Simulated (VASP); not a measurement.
Here is a VASP 6.6.1 calculation.

The input INCAR:

```
SYSTEM = Hf
ALGO = Normal
EDIFF = 1E-7
EDIFFG = -0.02
ENCUT = 500
GGA_COMPAT = .False.
IBRION = 2
ISIF = 3
ISMEAR = -1
LASPH = .True.
LCHARG = .False.
LREAL = .False.
LWAVE = .False.
NELM = 120
NELMIN = 4
NSW = 80
PREC = Accurate
SIGMA = 0.05
```

Contents of KPOINTS:

```
k-points
0
Gamma
  5 5 5
  0 0 0
```

File POSCAR:

```
Hf
1.0
    4.4700000000      0.0000000000      0.0000000000
    0.0000000000      4.4700000000      0.0000000000
    0.0000000000      0.0000000000      4.4700000000
Hf
4
Direct
    0.0000000000      0.0000000000      0.0000000000
    0.0000000000      0.5000000000      0.5000000000
    0.5000000000      0.0000000000      0.5000000000
    0.5000000000      0.5000000000      0.0000000000
```

Potentials or basis: VASP PAW LDA potentials, release 64 (Hf_pv).

Command:

```bash
$ cat potpaw_LDA.64/Hf_pv/POTCAR > POTCAR
$ mpirun -np 1 vasp_std > vasp.out
```

Problem. What does it give for the band gap on the k mesh?

Solution. Zero (bands 20 and 21 overlap by 1.70 eV).

Problem. Estimate the relaxed volume.

Solution. 20.64 Å³/atom.

Final structure:
```
Hf
1.0
     4.35434    0.00000    0.00000
     0.00000    4.35434    0.00000
     0.00000    0.00000    4.35434
Hf
4
Direct
  0.00000 0.00000 0.00000
  0.00000 0.50000 0.50000
  0.50000 0.00000 0.50000
  0.50000 0.50000 0.00000
```

Caveat: spin-orbit coupling is left out, which moves the levels of the heavy elements.

Time and hardware: the LDA cell relaxation behind this (4 atoms in its input) needed 56 s on one MPI rank of Intel Xeon 8481C. The host was shared with other jobs.
